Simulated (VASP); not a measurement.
# ZnCd2S3 (P6_3mc) in VASP: relaxation of cell and atoms with PBE

Aim: the relaxation of cell and atoms of ZnCd2S3 with PBE.

Program: VASP 6.6.1. These are calculated values, not measurements. Logs are shortened: lines on timing, memory, paths and dates and some standing lists are left out, and cuts for length are marked.

## (1) The cell of the first run

Symmetry: P6_3mc, No. 186, hexagonal system. The conventional cell has a = 4.068 Å, b = 4.068 Å, c = 20.103 Å, α = 90.00°, β = 90.00°, γ = 120.00°. Zn (site symmetry 3m) has 4 S at 2.35 to 2.45 Å within 3.1 Å. Cd (site symmetry 3m) has 4 S at 2.53 to 2.55 Å within 3.3 Å. Within 3.3 Å of Cd (site symmetry 3m) lie 4 S at 2.54 to 2.56 Å. Within 3.3 Å of S (site symmetry 3m) lie 4 Cd at 2.54 to 2.55 Å. S (site symmetry 3m) has 3 Zn at 2.45 Å and 1 Cd at 2.56 Å within 3.2 Å. S (site symmetry 3m) has 1 Zn at 2.35 Å and 3 Cd at 2.53 Å within 3.1 Å.

## (2) Relaxation of cell and atoms, PBE

INCAR reads:

```
SYSTEM = ZnCd2S3
PREC = Accurate ; ENCUT = 500
EDIFF = 1E-7 ; ISMEAR = 0
SIGMA = 0.02 ; LREAL = .False.
LASPH = .True. ; NELM = 120
ALGO = Normal ; ISIF = 3
LWAVE = .False. ; LCHARG = .False.
GGA = PE ; IBRION = 2
NSW = 100 ; EDIFFG = -0.01
GGA_COMPAT = .False. ; NELMIN = 4
KPAR = 4
```

KPOINTS reads:

```
Automatic mesh
0
Gamma
  12 12 2
  0 0 0
```

POSCAR reads:

```
ZnCd2S3
1.0
    4.0679742000      0.0000000000      0.0000000000
   -2.0339871000      3.5229690000      0.0000000000
    0.0000000000      0.0000000000     20.1030637000
Zn Cd S
2 4 6
Direct
    0.6666667000      0.3333333000      0.3332470000
    0.3333333000      0.6666667000      0.8332470000
    0.0000000000      0.0000000000      0.9971170000
    0.0000000000      0.0000000000      0.4971170000
    0.3333333000      0.6666667000      0.1716350000
    0.6666667000      0.3333333000      0.6716350000
    0.0000000000      0.0000000000      0.1239720000
    0.0000000000      0.0000000000      0.6239720000
    0.3333333000      0.6666667000      0.2989790000
    0.6666667000      0.3333333000      0.7989790000
    0.6666667000      0.3333333000      0.4500500000
    0.3333333000      0.6666667000      0.9500500000
```

Potentials or basis: VASP PAW PBE potentials, release 64 (Zn, Cd, S).

The run is started by

```
> cat potpaw_PBE.64/Zn/POTCAR potpaw_PBE.64/Cd/POTCAR potpaw_PBE.64/S/POTCAR > POTCAR
> mpirun -np 4 vasp_std > vasp.out
```

OUTCAR:

```text
SYSTEM = ZnCd2S3
   PREC = Accurate
   ENCUT = 500
   EDIFF = 1E-7
   ISMEAR = 0
   LREAL = .False.
   LASPH = .True.
   NELM = 120
   ISIF = 3
   GGA = PE
   IBRION = 2
   NSW = 100
   EDIFFG = -0.01
   NELMIN = 4

 ion  position               nearest neighbor table
   1  0.667  0.333  0.333-  11 2.35   9 2.45   9 2.45   9 2.45
   2  0.333  0.667  0.833-  12 2.35  10 2.45  10 2.45  10 2.45
   3  0.000  0.000  0.997-  12 2.53  12 2.53  12 2.53   7 2.55
   4  0.000  0.000  0.497-  11 2.53  11 2.53  11 2.53   8 2.55
   5  0.333  0.667  0.172-   7 2.54   7 2.54   7 2.54   9 2.56
   6  0.667  0.333  0.672-   8 2.54   8 2.54   8 2.54  10 2.56
   7  0.000  0.000  0.124-   5 2.54   5 2.54   5 2.54   3 2.55
   8  0.000  0.000  0.624-   6 2.54   6 2.54   6 2.54   4 2.55
   9  0.333  0.667  0.299-   1 2.45   1 2.45   1 2.45   5 2.56
  10  0.667  0.333  0.799-   2 2.45   2 2.45   2 2.45   6 2.56
  11  0.667  0.333  0.450-   1 2.35   4 2.53   4 2.53   4 2.53
  12  0.333  0.667  0.950-   2 2.35   3 2.53   3 2.53   3 2.53

  LATTYP: Found a hexagonal cell.
 ALAT       =     4.0679742000
 C/A-ratio  =     4.9417874135

  Lattice vectors:

 A1 = (   4.0679742000,   0.0000000000,   0.0000000000)
 A2 = (  -2.0339871000,   3.5229690000,   0.0000000000)
 A3 = (   0.0000000000,   0.0000000000,  20.1030637000)

Analysis of symmetry for initial positions (statically):
=====================================================================
 Subroutine PRICEL returns:
 Original cell was already a primitive cell.

 Routine SETGRP: Setting up the symmetry group for a
 hexagonal supercell.

 Subroutine GETGRP returns: Found 12 space group operations
 (whereof  6 operations were pure point group operations)
 out of a pool of 24 trial point group operations.

The static configuration has the point symmetry C_3v.
 The point group associated with its full space group is C_6v.

Analysis of symmetry for dynamics (positions and initial velocities):
=====================================================================
 Subroutine PRICEL returns:
 Original cell was already a primitive cell.

 Routine SETGRP: Setting up the symmetry group for a
 hexagonal supercell.

 Subroutine GETGRP returns: Found 12 space group operations
 (whereof  6 operations were pure point group operations)
 out of a pool of 24 trial point group operations.

The dynamic configuration has the point symmetry C_3v.
 The point group associated with its full space group is C_6v.

 Subroutine INISYM returns: Found 12 space group operations
 (whereof  6 operations are pure point group operations),
 and found     1 'primitive' translations

----------------------------------------------------------------------------------------

                                     Primitive cell

  volume of cell :     288.1040

  direct lattice vectors                    reciprocal lattice vectors
     4.067974200  0.000000000  0.000000000     0.245822601  0.141925745  0.000000000
    -2.033987100  3.522969000  0.000000000     0.000000000  0.283851490  0.000000000
     0.000000000  0.000000000 20.103063700     0.000000000  0.000000000  0.049743662

  length of vectors
     4.067974200  4.067974201 20.103063700     0.283851490  0.283851490  0.049743662

  position of ions in fractional coordinates (direct lattice)
     0.666666700  0.333333300  0.333247000
     0.333333300  0.666666700  0.833247000
     0.000000000  0.000000000  0.997117000
     0.000000000  0.000000000  0.497117000
     0.333333300  0.666666700  0.171635000
     0.666666700  0.333333300  0.671635000
     0.000000000  0.000000000  0.123972000
     0.000000000  0.000000000  0.623972000
     0.333333300  0.666666700  0.298979000
     0.666666700  0.333333300  0.798979000
     0.666666700  0.333333300  0.450050000
     0.333333300  0.666666700  0.950050000

  ion indices of the primitive-cell ions
   primitive index   ion index
                 1           1
                 2           2
                 3           3
                 4           4
                 5           5
                 6           6
                 7           7
                 8           8
                 9           9
                10          10
                11          11
                12          12

----------------------------------------------------------------------------------------

 KPOINTS: Automatic mesh

Automatic generation of k-mesh.
 Grid dimensions read from file:
 generate k-points for:   12   12    2

 Generating k-lattice:

  Cartesian coordinates                     Fractional coordinates (reciprocal lattice)
     0.020485217  0.011827145  0.000000000     0.083333333 -0.000000000  0.000000000
     0.000000000  0.023654291  0.000000000     0.000000000  0.083333333  0.000000000
     0.000000000  0.000000000  0.024871831     0.000000000  0.000000000  0.500000000

  Length of vectors
     0.023654291  0.023654291  0.024871831

  Shift w.r.t. Gamma in fractional coordinates (k-lattice)
     0.000000000  0.000000000  0.000000000

 Subroutine IBZKPT returns following result:
 ===========================================

 Found     38 irreducible k-points:

 Following reciprocal coordinates:
            Coordinates               Weight
  0.000000  0.000000  0.000000      1.000000
  0.083333 -0.000000  0.000000      6.000000
  0.166667  0.000000  0.000000      6.000000
  0.250000 -0.000000  0.000000      6.000000
  0.333333 -0.000000  0.000000      6.000000
  0.416667  0.000000  0.000000      6.000000
[... 16 lines left out ...]
  0.250000 -0.000000  0.500000      6.000000
  0.333333 -0.000000  0.500000      6.000000
 [... further k-points ...]
   k-points           NKPTS =     38   k-points in BZ     NKDIM =     38   number of bands    NBANDS=     64
   number of dos      NEDOS =    301   number of ions     NIONS =     12
   total plane-waves  NPLWV = 135000
   dimension x,y,z NGX =    30 NGY =   30 NGZ =  150
   dimension x,y,z NGXF=    60 NGYF=   60 NGZF=  300
   ions per type =               2   4   6
   NGX,Y,Z   is equivalent  to a cutoff of  12.26, 12.26, 12.40 a.u.
   NGXF,Y,Z  is equivalent  to a cutoff of  24.52, 24.52, 24.81 a.u.
 SYSTEM =  ZnCd2S3
   PREC   = accura    normal or accurate (medium, high low for compatibility)
   ISTART =      0    job   : 0-new  1-cont  2-samecut
   ICHARG =      2    charge: 1-file 2-atom 10-const
   ISPIN  =      1    spin polarized calculation?
   LNONCOLLINEAR =      F non collinear calculations
   LSORBIT =      F    spin-orbit coupling
   LASPH  =      T    aspherical Exc in radial PAW
   ENCUT  =  500.0 eV  36.75 Ry    6.06 a.u.   7.42  7.42 36.65*2*pi/ulx,y,z
   NELM   =    120;   NELMIN=  4; NELMDL= -5     # of ELM steps
   EDIFF  = 0.1E-06   stopping-criterion for ELM
   LREAL  =      F    real-space projection
   EDIFFG = -.1E-01   stopping-criterion for IOM
   NSW    =    100    number of steps for IOM
   IBRION =      2    ionic relax: 0-MD 1-quasi-New 2-CG
   NFREE  =      1    steps in history (QN), initial steepest desc. (CG)
   ISIF   =      3    stress and relaxation
   ISYM   =      2    0-nonsym 1-usesym 2-fastsym
   POTIM  = 0.5000    time-step for ionic-motion
   TEBEG  =    0.0;   TEEND  =   0.0 temperature during run
   PSTRESS=    0.0 pullay stress
   NELECT =     108.0000    total number of electrons
   NUPDOWN=      -1.0000    fix difference up-down
   EMIN   =  10.00;   EMAX   =-10.00  energy-range for DOS
   EFERMI =   0.00;   METHOD = LEGACY
   ISMEAR =     0;   SIGMA  =   0.02  broadening in eV -4-tet -1-fermi 0-gaus
   EFERMI_NEDOS =   21; number of points for ismear=-14 and -15
   IALGO  =     38    algorithm
   IMIX   =      4    mixing-type and parameters
     AMIX     =   0.40;   BMIX     =  1.00
     AMIX_MAG =   1.60;   BMIX_MAG =  1.00
  volume/ion in A,a.u.               =      24.01       162.02
  Fermi-wavevector in a.u.,A,eV,Ry     =   1.180410  2.230652 18.957930  1.393369
  Thomas-Fermi vector in A             =   2.316703
   LORBIT       =      0    0 simple, 1 ext, 2 COOP (PROOUT), +10 PAW based schemes
   GGA     = PE    functional components
   LHFCALC =     F    Hartree Fock is set to
   AEXX    =    0.0000 exact exchange contribution
   IVDW    =     0    specifies the selected vdW correction
   LEPSILON=     F    determine dielectric tensor
   LRPA    =     F    only Hartree local field effects (RPA)
 conjugate gradient relaxation of ions
 non-spin polarized calculation
 Gauss-broadening in eV      SIGMA  =   0.02
  energy-cutoff  :      500.00
  volume of cell :      288.10
 maximum number of plane-waves:      7370
 NGX is ok and might be reduce to    30

--------------------------------------- Ionic step        1  -------------------------------------------

 number of electron     108.0000078 magnetization

 Free energy of the ion-electron system (eV)
  ---------------------------------------------------
  ext. energy  EPLUGINS =         0.00000000
  ---------------------------------------------------
  free energy    TOTEN  =       -37.96017423 eV

  energy without entropy =      -37.96017423  energy(sigma->0) =      -37.96017423

------------------------ aborting loop because EDIFF is reached ----------------------------------------

  FORCE on cell =-STRESS in cart. coord.  units (eV):
  Direction    XX          YY          ZZ          XY          YZ          ZX
  --------------------------------------------------------------------------------------
  -------------------------------------------------------------------------------------
  Total        0.4696269      0.4696269      0.4786793      0.0000000      0.0000000      0.0000000
  in kB        2.6116456      2.6116456      2.6619873      0.0000000      0.0000000      0.0000000
  external PRESSURE =       2.6284262 kB  Pullay stress =       0.0000000 kB
[... 169 lines left out ...]
  energy  without entropy=      -37.9612474696  energy(sigma->0) =      -37.96124747

--------------------------------------- Ionic step        5  -------------------------------------------

 number of electron     108.0000079 magnetization

 Free energy of the ion-electron system (eV)
  ---------------------------------------------------
  ext. energy  EPLUGINS =         0.00000000
  ---------------------------------------------------
  free energy    TOTEN  =       -37.96126581 eV

  energy without entropy =      -37.96126581  energy(sigma->0) =      -37.96126581

 E-fermi :   1.3682     XC(G=0):  -9.0998

 val. band max:        1.2394319548   @ k =   0.0000   0.0000   0.0000
 cond. band min:       2.4089998162   @ k =   0.0000   0.0000   0.0000
 fundamental gap:      1.1695678614
 Fermi energy:         1.3681727823

 k-point     1 :       0.0000    0.0000    0.0000
  band No.  band energies     occupation
      1     -11.1824      2.00000
      2     -11.1324      2.00000
      3     -10.9138      2.00000
      4     -10.7724      2.00000
      5     -10.6916      2.00000
      6     -10.6011      2.00000
[... 1597 lines left out ...]
     63       6.7732      0.00000
     64       6.7732      0.00000

 [... further k-points ...]
[... 5 lines left out ...]
  --------------------------------------------------------------------------------------
  -------------------------------------------------------------------------------------
  Total       -0.0072720     -0.0072720      0.0034674      0.0000000      0.0000000      0.0000000
  in kB       -0.0402606     -0.0402606      0.0191968      0.0000000      0.0000000      0.0000000
  external PRESSURE =      -0.0204414 kB  Pullay stress =       0.0000000 kB
[... 27 lines left out ...]
  FREE ENERGIE OF THE ION-ELECTRON SYSTEM (eV)
  ---------------------------------------------------
  free  energy   TOTEN  =       -37.9612658115 eV

  energy  without entropy=      -37.9612658115  energy(sigma->0) =      -37.96126581

 reached required accuracy - stopping structural energy minimisation
```

It took 10 min on 4 MPI ranks of Oxide Virtual Turin-like, shared host; peak memory 0.74 GiB.

What came out:

| Quantity | Value |
| --- | --- |
| Free energy | -37.9613 eV |
| Relaxed volume | 24.12 Å³/atom |
| Relaxed cell | a = 4.074 Å, b = 4.074 Å, c = 20.133 Å, α = 90.00°, β = 90.00°, γ = 120.00° |
| Space group after relaxing (to 0.1 Å) | P6_3mc (No. 186) |
| Energy gained by relaxing | 0.1 meV/atom |
| Ionic steps | 5 |
| Pressure after relaxing | 0.0 GPa |
| Largest force after relaxing | 0.007 eV/Å |
| Band gap on the k mesh | 1.17 eV |

Forces in eV/Å, atoms in the order of the input:
```
Zn   0.000  0.000 -0.001
Zn   0.000  0.000 -0.001
Cd   0.000  0.000 -0.002
Cd   0.000  0.000 -0.002
Cd   0.000  0.000  0.006
Cd   0.000  0.000  0.006
S    0.000  0.000  0.001
S    0.000  0.000  0.001
S    0.000  0.000  0.004
S    0.000  0.000  0.004
S    0.000  0.000 -0.007
S    0.000  0.000 -0.007
```

Step by step:
```csv
step,energy change (eV),largest force (eV/Å),pressure (GPa),volume (Å³)
1,0.0000,0.0215,0.26,288.10
2,-0.0010,0.0105,-0.08,289.75
3,-0.0011,0.0131,0.00,289.37
4,-0.0011,0.0128,-0.01,289.40
5,-0.0011,0.0069,0.00,289.39
```

Final structure:
```
Zn Cd S
1.0
     4.07400    0.00000    0.00000
    -2.03700    3.52819    0.00000
     0.00000    0.00000   20.13321
Zn Cd S
2 4 6
Direct
  0.66667 0.33333 0.33324
  0.33333 0.66667 0.83324
  0.00000 0.00000 0.99713
  0.00000 0.00000 0.49713
  0.33333 0.66667 0.17167
  0.66667 0.33333 0.67167
  0.00000 0.00000 0.12396
  0.00000 0.00000 0.62396
  0.33333 0.66667 0.29902
  0.66667 0.33333 0.79902
  0.66667 0.33333 0.44998
  0.33333 0.66667 0.94998
```

A k mesh can miss the band edges.
